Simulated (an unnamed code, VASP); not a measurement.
**Two plane-wave programs on Si2Br3**

```
CELL_PARAMETERS angstrom
2.12132 1.22475 9.53877
-2.12132 1.22475 9.53877
0.00000 -2.44949 9.53877
ATOMIC_POSITIONS crystal
Si 0.39322 0.39322 0.39322
Si 0.60678 0.60678 0.60678
Br 0.00000 0.00000 0.00000
Br 0.22972 0.22972 0.22972
Br 0.77028 0.77028 0.77028
```

Alike in both runs: functional PBE; k mesh 6 × 6 × 6; occupations gaussian, width 0.1 eV; no spin polarisation.

The unnamed code relaxed the structure, and its values are those at the end. VASP's run is a single point on that final structure, the one shown.

```csv
,VASP,unnamed code
version,VASP 6.6.1,unnamed code
potentials or method,"VASP PAW PBE potentials, release 64 (Si, Br)","scalar-relativistic, plane waves, PAW"
plane-wave cutoff (eV),520,420
valence electrons in the cell,29,29
```

|  | VASP | unnamed code | unnamed code less VASP |
| --- | --- | --- | --- |
| gap on the k mesh at the Fermi level (eV) | none | none | - |
| pressure (GPa) | 0.2 | 0.2 | 0.00 |
| rms of the force components (eV/Å) | 0.011 | 0.011 | -0.0003 |

A gap of «none» marks a metal or a gap that the smearing closes.

Run times:

- unnamed code: 15 s of wall time on 1 thread of an Intel Xeon 6975P-C (Granite Rapids), started by `dft run input.yaml --threads 1 --pin off --max-ram 2560MiB --backend cpu --events-out ev --progress --plain --runs-dir out`.

Each time is that of a single run on a host shared with other jobs, which can slow it. The unnamed code's time covers its whole relaxation, of 6 steps. The unnamed code was a development build.
